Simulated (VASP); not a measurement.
# CdSe (Pm-3n) in VASP: relaxation of cell and atoms with PBE

Aim: the relaxation of cell and atoms of CdSe with PBE.

All numbers are computed with VASP 6.6.1; they aren't measurements. Logs are shortened: lines on timing, memory, paths and dates and some standing lists are left out, and cuts for length are marked.

## Step 1: The cell of the first run

It takes space group Pm-3n (No. 223, cubic). The conventional cell has a = 7.617 Å, b = 7.617 Å, c = 7.617 Å, α = 90.00°, β = 90.00°, γ = 90.00°. Within 3.6 Å of Cd (site symmetry -4m2) lie 4 Se at 2.69 Å. Se (site symmetry -4m2) has 4 Cd at 2.69 Å within 3.6 Å.

The cell was generated, and may not be a known phase.

## Step 2: Relaxation of cell and atoms, PBE

Contents of INCAR:

```
PREC = Accurate
ENCUT = 600
EDIFF = 1E-6
ISMEAR = 0
SIGMA = 0.02
LREAL = False
LASPH = True
NELM = 80
ALGO = Normal
ISIF = 3
LWAVE = False
LCHARG = False
GGA = PE
IBRION = 2
NSW = 100
EDIFFG = -0.01
```

Contents of KPOINTS:

```
regular mesh
0
Gamma
  4 4 4
```

Contents of POSCAR:

```
CdSe
1.0
    7.6165853000      0.0000000000      0.0000000000
    0.0000000000      7.6165853000      0.0000000000
    0.0000000000      0.0000000000      7.6165853000
Cd Se
6 6
Direct
    0.5000000000      0.0000000000      0.7500000000
    0.7500000000      0.5000000000      0.0000000000
    0.0000000000      0.7500000000      0.5000000000
    0.5000000000      0.0000000000      0.2500000000
    0.2500000000      0.5000000000      0.0000000000
    0.0000000000      0.2500000000      0.5000000000
    0.0000000000      0.5000000000      0.7500000000
    0.7500000000      0.0000000000      0.5000000000
    0.5000000000      0.7500000000      0.0000000000
    0.0000000000      0.5000000000      0.2500000000
    0.2500000000      0.0000000000      0.5000000000
    0.5000000000      0.2500000000      0.0000000000
```

Potentials or basis: VASP PAW PBE potentials, release 64 (Cd, Se).

Launch:

```
$ cat potpaw_PBE.64/Cd/POTCAR potpaw_PBE.64/Se/POTCAR > POTCAR
$ mpirun -np 1 vasp_std > vasp.out
```

OUTCAR:

```text
PREC = Accurate
   ENCUT = 600
   EDIFF = 1E-6
   ISMEAR = 0
   LREAL = False
   LASPH = True
   NELM = 80
   ISIF = 3
   GGA = PE
   IBRION = 2
   NSW = 100
   EDIFFG = -0.01

 ion  position               nearest neighbor table
   1  0.500  0.000  0.750-   8 2.69   9 2.69  11 2.69  12 2.69
   2  0.750  0.500  0.000-   7 2.69   9 2.69  10 2.69  12 2.69
   3  0.000  0.750  0.500-   7 2.69   8 2.69  10 2.69  11 2.69
   4  0.500  0.000  0.250-   8 2.69   9 2.69  11 2.69  12 2.69
   5  0.250  0.500  0.000-   7 2.69   9 2.69  10 2.69  12 2.69
   6  0.000  0.250  0.500-   7 2.69   8 2.69  10 2.69  11 2.69
   7  0.000  0.500  0.750-   2 2.69   3 2.69   5 2.69   6 2.69
   8  0.750  0.000  0.500-   1 2.69   3 2.69   4 2.69   6 2.69
   9  0.500  0.750  0.000-   1 2.69   2 2.69   4 2.69   5 2.69
  10  0.000  0.500  0.250-   2 2.69   3 2.69   5 2.69   6 2.69
  11  0.250  0.000  0.500-   1 2.69   3 2.69   4 2.69   6 2.69
  12  0.500  0.250  0.000-   1 2.69   2 2.69   4 2.69   5 2.69

  LATTYP: Found a simple cubic cell.
 ALAT       =     7.6165853000

  Lattice vectors:

 A1 = (   7.6165853000,   0.0000000000,   0.0000000000)
 A2 = (   0.0000000000,   7.6165853000,   0.0000000000)
 A3 = (   0.0000000000,   0.0000000000,   7.6165853000)

Analysis of symmetry for initial positions (statically):
=====================================================================
 Subroutine PRICEL returns:
 Original cell was already a primitive cell.

 Routine SETGRP: Setting up the symmetry group for a
 simple cubic supercell.

 Subroutine GETGRP returns: Found 48 space group operations
 (whereof 24 operations were pure point group operations)
 out of a pool of 48 trial point group operations.

The static configuration has the point symmetry T_h .
 The point group associated with its full space group is O_h .

Analysis of symmetry for dynamics (positions and initial velocities):
=====================================================================
 Subroutine PRICEL returns:
 Original cell was already a primitive cell.

 Routine SETGRP: Setting up the symmetry group for a
 simple cubic supercell.

 Subroutine GETGRP returns: Found 48 space group operations
 (whereof 24 operations were pure point group operations)
 out of a pool of 48 trial point group operations.

The dynamic configuration has the point symmetry T_h .
 The point group associated with its full space group is O_h .

 Subroutine INISYM returns: Found 48 space group operations
 (whereof 24 operations are pure point group operations),
 and found     1 'primitive' translations

----------------------------------------------------------------------------------------

                                     Primitive cell

  volume of cell :     441.8562

  direct lattice vectors                    reciprocal lattice vectors
     7.616585300  0.000000000  0.000000000     0.131292431  0.000000000  0.000000000
     0.000000000  7.616585300  0.000000000     0.000000000  0.131292431  0.000000000
     0.000000000  0.000000000  7.616585300     0.000000000  0.000000000  0.131292431

  length of vectors
     7.616585300  7.616585300  7.616585300     0.131292431  0.131292431  0.131292431

  position of ions in fractional coordinates (direct lattice)
     0.500000000  0.000000000  0.750000000
     0.750000000  0.500000000  0.000000000
     0.000000000  0.750000000  0.500000000
     0.500000000  0.000000000  0.250000000
     0.250000000  0.500000000  0.000000000
     0.000000000  0.250000000  0.500000000
     0.000000000  0.500000000  0.750000000
     0.750000000  0.000000000  0.500000000
     0.500000000  0.750000000  0.000000000
     0.000000000  0.500000000  0.250000000
     0.250000000  0.000000000  0.500000000
     0.500000000  0.250000000  0.000000000

  ion indices of the primitive-cell ions
   primitive index   ion index
                 1           1
                 2           2
                 3           3
                 4           4
[... 61 lines left out ...]
   LSORBIT =      F    spin-orbit coupling
   LASPH  =      T    aspherical Exc in radial PAW
   ENCUT  =  600.0 eV  44.10 Ry    6.64 a.u.  15.21 15.21 15.21*2*pi/ulx,y,z
   NELM   =     80;   NELMIN=  2; NELMDL= -5     # of ELM steps
   EDIFF  = 0.1E-05   stopping-criterion for ELM
   LREAL  =      F    real-space projection
   EDIFFG = -.1E-01   stopping-criterion for IOM
   NSW    =    100    number of steps for IOM
   IBRION =      2    ionic relax: 0-MD 1-quasi-New 2-CG
   NFREE  =      1    steps in history (QN), initial steepest desc. (CG)
   ISIF   =      3    stress and relaxation
   ISYM   =      2    0-nonsym 1-usesym 2-fastsym
   POTIM  = 0.5000    time-step for ionic-motion
   TEBEG  =    0.0;   TEEND  =   0.0 temperature during run
   PSTRESS=    0.0 pullay stress
   NELECT =     108.0000    total number of electrons
   NUPDOWN=      -1.0000    fix difference up-down
   EMIN   =  10.00;   EMAX   =-10.00  energy-range for DOS
   EFERMI =   0.00;   METHOD = LEGACY
   ISMEAR =     0;   SIGMA  =   0.02  broadening in eV -4-tet -1-fermi 0-gaus
   EFERMI_NEDOS =   21; number of points for ismear=-14 and -15
   IALGO  =     38    algorithm
   IMIX   =      4    mixing-type and parameters
     AMIX     =   0.40;   BMIX     =  1.00
     AMIX_MAG =   1.60;   BMIX_MAG =  1.00
  volume/ion in A,a.u.               =      36.82       248.48
  Fermi-wavevector in a.u.,A,eV,Ry     =   1.023582  1.934289 14.255084  1.047719
  Thomas-Fermi vector in A             =   2.157323
   LORBIT       =      0    0 simple, 1 ext, 2 COOP (PROOUT), +10 PAW based schemes
   GGA     = PE    functional components
   LHFCALC =     F    Hartree Fock is set to
   AEXX    =    0.0000 exact exchange contribution
   IVDW    =     0    specifies the selected vdW correction
   LEPSILON=     F    determine dielectric tensor
   LRPA    =     F    only Hartree local field effects (RPA)
 conjugate gradient relaxation of ions
 non-spin polarized calculation
 Gauss-broadening in eV      SIGMA  =   0.02
  energy-cutoff  :      600.00
  volume of cell :      441.86
 maximum number of plane-waves:     14832
 NGX is ok and might be reduce to    64

--------------------------------------- Ionic step        1  -------------------------------------------

 number of electron     108.0000003 magnetization

 Free energy of the ion-electron system (eV)
  ---------------------------------------------------
  ext. energy  EPLUGINS =         0.00000000
  ---------------------------------------------------
  free energy    TOTEN  =       -32.12951362 eV

  energy without entropy =      -32.12951362  energy(sigma->0) =      -32.12951362

------------------------ aborting loop because EDIFF is reached ----------------------------------------

  FORCE on cell =-STRESS in cart. coord.  units (eV):
  Direction    XX          YY          ZZ          XY          YZ          ZX
  --------------------------------------------------------------------------------------
  -------------------------------------------------------------------------------------
  Total        0.4830932      0.4830932      0.4830932     -0.0000000     -0.0000000      0.0000000
  in kB        1.7517036      1.7517036      1.7517036     -0.0000000     -0.0000000      0.0000000
  external PRESSURE =       1.7517036 kB  Pullay stress =       0.0000000 kB

 VOLUME and BASIS-vectors are now :
 -----------------------------------------------------------------------------
  energy-cutoff  :      600.00
  volume of cell :      441.86
      direct lattice vectors                 reciprocal lattice vectors
     7.616585300  0.000000000  0.000000000     0.131292431  0.000000000  0.000000000
     0.000000000  7.616585300  0.000000000     0.000000000  0.131292431  0.000000000
     0.000000000  0.000000000  7.616585300     0.000000000  0.000000000  0.131292431

 POSITION                                       TOTAL-FORCE (eV/Angst)
 -----------------------------------------------------------------------------------
      3.80829      0.00000      5.71244         0.000000      0.000000     -0.000000
      5.71244      3.80829      0.00000         0.000000     -0.000000     -0.000000
      0.00000      5.71244      3.80829         0.000000      0.000000      0.000000
      3.80829      0.00000      1.90415        -0.000000     -0.000000      0.000000
      1.90415      3.80829      0.00000        -0.000000      0.000000      0.000000
      0.00000      1.90415      3.80829        -0.000000     -0.000000     -0.000000
      0.00000      3.80829      5.71244         0.000000     -0.000000      0.000000
      5.71244      0.00000      3.80829        -0.000000      0.000000     -0.000000
      3.80829      5.71244      0.00000         0.000000      0.000000      0.000000
      0.00000      3.80829      1.90415         0.000000      0.000000      0.000000
      1.90415      0.00000      3.80829         0.000000     -0.000000      0.000000
      3.80829      1.90415      0.00000        -0.000000     -0.000000      0.000000
 -----------------------------------------------------------------------------------
    total drift:                                0.000000      0.000000      0.000000

  FREE ENERGIE OF THE ION-ELECTRON SYSTEM (eV)
  ---------------------------------------------------
  free  energy   TOTEN  =       -32.1295136235 eV

  energy  without entropy=      -32.1295136235  energy(sigma->0) =      -32.12951362

--------------------------------------- Ionic step        2  -------------------------------------------

 number of electron     107.9999994 magnetization

 Free energy of the ion-electron system (eV)
  ---------------------------------------------------
  ext. energy  EPLUGINS =         0.00000000
  ---------------------------------------------------
  free energy    TOTEN  =       -32.13059988 eV

  energy without entropy =      -32.13059988  energy(sigma->0) =      -32.13059988

 E-fermi :  -0.4339     XC(G=0):  -7.3660

 val. band max:       -0.5646790697   @ k =   0.0000   0.0000   0.0000
 cond. band min:       0.0655281579   @ k =   0.0000   0.0000   0.0000
 fundamental gap:      0.6302072276
 Fermi energy:        -0.4339167243

 k-point     1 :       0.0000    0.0000    0.0000
  band No.  band energies     occupation
      1     -12.8578      2.00000
      2     -12.5878      2.00000
      3     -12.5878      2.00000
      4     -12.3598      2.00000
      5     -12.3598      2.00000
      6     -12.3598      2.00000
[... 659 lines left out ...]
     63       4.1947      0.00000
     64       4.1947      0.00000

------------------------ aborting loop because EDIFF is reached ----------------------------------------

  FORCE on cell =-STRESS in cart. coord.  units (eV):
  Direction    XX          YY          ZZ          XY          YZ          ZX
  --------------------------------------------------------------------------------------
  -------------------------------------------------------------------------------------
  Total       -0.1017719     -0.1017719     -0.1017719     -0.0000000      0.0000000     -0.0000000
  in kB       -0.3668846     -0.3668846     -0.3668846     -0.0000000      0.0000000     -0.0000000
  external PRESSURE =      -0.3668846 kB  Pullay stress =       0.0000000 kB

 VOLUME and BASIS-vectors are now :
 -----------------------------------------------------------------------------
  energy-cutoff  :      600.00
  volume of cell :      444.44
      direct lattice vectors                 reciprocal lattice vectors
     7.631377788 -0.000000000  0.000000000     0.131037937  0.000000000  0.000000000
    -0.000000000  7.631377788  0.000000000     0.000000000  0.131037937  0.000000000
    -0.000000000 -0.000000000  7.631377788    -0.000000000 -0.000000000  0.131037937

 POSITION                                       TOTAL-FORCE (eV/Angst)
 -----------------------------------------------------------------------------------
      3.81569     -0.00000      5.72353         0.000000     -0.000000      0.000000
      5.72353      3.81569      7.63138        -0.000000      0.000000     -0.000000
     -0.00000      5.72353      3.81569        -0.000000      0.000000      0.000000
      3.81569      7.63138      1.90784        -0.000000      0.000000     -0.000000
      1.90784      3.81569      0.00000         0.000000      0.000000     -0.000000
      7.63138      1.90784      3.81569        -0.000000     -0.000000     -0.000000
     -0.00000      3.81569      5.72353         0.000000     -0.000000     -0.000000
      5.72353     -0.00000      3.81569         0.000000     -0.000000     -0.000000
      3.81569      5.72353      0.00000        -0.000000      0.000000      0.000000
     -0.00000      3.81569      1.90784        -0.000000      0.000000      0.000000
      1.90784      7.63138      3.81569        -0.000000      0.000000      0.000000
      3.81569      1.90784      0.00000        -0.000000     -0.000000     -0.000000
 -----------------------------------------------------------------------------------
    total drift:                                0.000000     -0.000000     -0.000000

  FREE ENERGIE OF THE ION-ELECTRON SYSTEM (eV)
  ---------------------------------------------------
  free  energy   TOTEN  =       -32.1305998773 eV

  energy  without entropy=      -32.1305998773  energy(sigma->0) =      -32.13059988

 reached required accuracy - stopping structural energy minimisation
```

Wall time 11 min (1 thread of Oxide Virtual Turin-like, shared host); peak memory 0.72 GiB.

What came out:

```
Free energy                           : -32.1306 eV
Relaxed volume                        : 37.04 Å³/atom
Relaxed cell                          : a = 7.631 Å, b = 7.631 Å, c = 7.631 Å, α = 90.00°, β = 90.00°, γ = 90.00°
Space group after relaxing (to 0.1 Å) : Pm-3n (No. 223)
Energy gained by relaxing             : 0.1 meV/atom
Ionic steps                           : 2
Pressure after relaxing               : 0.0 GPa
Band gap on the k mesh                : 0.63 eV
```

Step by step:
```
step  energy change (eV)  largest force (eV/Å)  pressure (GPa)  volume (Å³)
   1              0.0000                0.0000            0.18       441.86
   2             -0.0011                0.0000           -0.04       444.44
```

Final structure:
```
Cd Se
1.0
     7.63138    0.00000    0.00000
     0.00000    7.63138    0.00000
     0.00000    0.00000    7.63138
Cd Se
6 6
Direct
  0.50000 0.00000 0.75000
  0.75000 0.50000 0.00000
  0.00000 0.75000 0.50000
  0.50000 0.00000 0.25000
  0.25000 0.50000 0.00000
  0.00000 0.25000 0.50000
  0.00000 0.50000 0.75000
  0.75000 0.00000 0.50000
  0.50000 0.75000 0.00000
  0.00000 0.50000 0.25000
  0.25000 0.00000 0.50000
  0.50000 0.25000 0.00000
```

Caveat: semilocal functionals underestimate gaps, and a narrow one can read as zero.
